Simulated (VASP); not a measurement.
Crystal: Ta.

```
Ta
1.0
     2.90029    0.00000    0.00000
    -1.45015    2.51173    0.00000
     0.00000    0.00000    7.71379
Ta
3
Direct
  0.00000 0.00000 0.00000
  0.33333 0.66667 0.33333
  0.66667 0.33333 0.66667
```

```yaml
Program: VASP 6.6.1
Task: relaxation of cell and atoms
Functional: PBE
Potentials_or_basis: VASP PAW PBE potentials, release 64 (Ta_pv)
Cutoff: 600 eV
k_mesh: 18 × 18 × 7
Occupations: gaussian, width 0.1 eV
Spin: no spin polarisation
```

At the start: pressure 0.8 GPa; volume 18.73 Å³/atom.

Problem. How do energy, volume and symmetry change on relaxing?

Solution. Over 13 steps the energy falls by 19.8 meV/atom and the volume is 18.83 Å³/atom (+0.5 %); space group R-3m (No. 166, to 0.1 Å) before, Fm-3m (No. 225, to 0.1 Å).

Step by step:
```csv
step,energy change (eV),largest force (eV/Å),pressure (GPa),volume (Å³)
1,0.0000,0.0000,0.85,56.19
2,-0.0292,0.0000,-1.80,56.99
3,-0.0374,0.0000,-3.47,57.55
4,-0.0523,0.0000,-2.24,57.17
5,-0.0586,0.0000,-0.91,56.76
6,-0.0586,0.0000,-0.78,56.72
7,-0.0586,0.0000,-0.84,56.74
8,-0.0593,0.0000,-0.38,56.60
9,-0.0594,0.0000,-0.09,56.52
10,-0.0594,0.0000,-0.06,56.51
11,-0.0595,0.0000,-0.04,56.50
12,-0.0595,0.0000,0.11,56.47
13,-0.0595,0.0000,0.03,56.49
```

Final structure:
```
Ta
1.0
     2.98492    0.00000    0.00000
    -1.49246    2.58501    0.00000
     0.00000    0.00000    7.32047
Ta
3
Direct
  0.00000 0.00000 0.00000
  0.33333 0.66667 0.33333
  0.66667 0.33333 0.66667
```

The PBE cell relaxation behind this (3 atoms in its input) took 12 min of wall time on one MPI rank of Intel Xeon 6975P-C (Granite Rapids). Launch command: `mpirun -np 1 vasp_std > vasp.out`. The host was shared, so the time is rough.
